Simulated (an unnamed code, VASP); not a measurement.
## One calculation of Si, two programs

```
CELL_PARAMETERS angstrom
2.71547 -2.71547 0.00000
2.71547 0.00000 -2.71547
5.86395 5.86395 5.86395
ATOMIC_POSITIONS crystal
Si 0.66667 0.66667 0.50164
Si 0.00000 0.00000 0.19292
Si 0.33333 0.33333 0.81036
Si 0.66667 0.66667 0.73318
Si 0.00000 0.00000 0.42446
Si 0.33333 0.33333 0.11574
```

Alike in both runs: task single point; functional r2SCAN; k mesh 8 × 8 × 3; occupations gaussian, width 0.05 eV; no spin polarisation.

|  | VASP | unnamed code |
| --- | --- | --- |
| version | VASP 6.6.1 | unnamed code |
| potentials or method | VASP PAW PBE potentials, release 64 (Si) | scalar-relativistic, plane waves, PAW |
| plane-wave cutoff (eV) | 520 | 500 |
| valence electrons in the cell | 24 | 24 |

VASP gave:

* gap on the k mesh at the Fermi level (eV): 0.39
* least direct gap on the mesh (eV): 1.16
* pressure (GPa): -2.3
* traceless stress, the component that is largest in VASP (GPa): -2.34
* rms of the force components (eV/Å): 0.477

Task: Which values does the unnamed code return?

Result: gap on the k mesh at the Fermi level (eV): 0.38; least direct gap on the mesh (eV): 1.15; pressure (GPa): -2.1; traceless stress, the component that is largest in VASP (GPa): -2.34; rms of the force components (eV/Å): 0.481.

VASP's potentials were made for PBE, not for r2SCAN. Atom by atom the forces differ by 0.006 eV/Å (rms over components).

How long it took:

|  | VASP | unnamed code |
| --- | --- | --- |
| wall time | not given | 5.1 s |
| run on | 1 core | 2 threads |
| processor | Intel Xeon 8259CL | Arm Neoverse V1 |
| launch command | `mpirun -np 1 vasp_std > vasp.out` | `dft run input.yaml --threads 2 --pin off --max-ram 5120MiB --backend cpu --events-out ev --progress --plain --runs-dir out` |

Each time is that of a single run on a host shared with other jobs, which can slow it. A time includes anything else that the run computed. The unnamed code was a development build.
